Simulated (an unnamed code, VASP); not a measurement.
Al3Cu: VASP beside the unnamed code

```
CELL_PARAMETERS angstrom
2.77968 0.00000 0.00000
0.00000 2.77968 0.00000
0.00000 0.00000 7.60296
ATOMIC_POSITIONS crystal
Al 0.00000 0.00000 0.51315
Al 0.50000 0.50000 0.23384
Al 0.50000 0.50000 0.79246
Cu 0.00000 0.00000 0.00000
```

Change from the starting cell: all Al atoms moved -0.100 Å, as atom 1 towards its neighbour atom 4 (Cu) at 3.801 Å.

Alike in both runs: task single point; functional PBEsol; k mesh 18 × 18 × 6; occupations gaussian, width 0.15 eV; no spin polarisation.

```csv
,VASP,unnamed code
version,VASP 6.6.1,unnamed code
potentials or method,"VASP PAW PBE potentials, release 64 (Al, Cu)","scalar-relativistic, plane waves, PAW"
plane-wave cutoff (eV),520,420
valence electrons in the cell,20,28
```

```csv
,VASP,unnamed code,unnamed code less VASP
gap on the k mesh at the Fermi level (eV),none,none,-
pressure (GPa),0.4,0.3,-0.08
"traceless stress, the component that is largest in VASP (GPa)",-0.29,-0.29,+0.002
rms of the force components (eV/Å),0.214,0.212,-0.0024
```

VASP's potentials were made for PBE, not for PBEsol. Atom by atom the forces differ by 0.009 eV/Å (rms over components). A gap of «none» marks a metal or a gap that the smearing closes. The functional is the same, so the differences come from potentials, cutoffs and numerics. VASP's potentials hold 20 valence electrons a cell and the unnamed code's 28, so a difference there can come from the potentials and not from the codes.

Time and hardware:

|  | VASP | unnamed code |
| --- | --- | --- |
| wall time | not given | 40 s |
| run on | 1 core | 1 thread |
| processor | Intel Xeon Platinum 8259CL (Skylake/Cascade Lake) | Arm Neoverse N1 |
| launch command | `mpirun -np 1 vasp_std > vasp.out` | `dft run input.yaml --threads 1 --pin off --max-ram 2560MiB --backend cpu --events-out ev --progress --plain --runs-dir out` |

Each run was timed once on a shared host, so it is rough. A run may also have computed things that aren't shown. The unnamed code was a development build. These times show the scale of the cost.
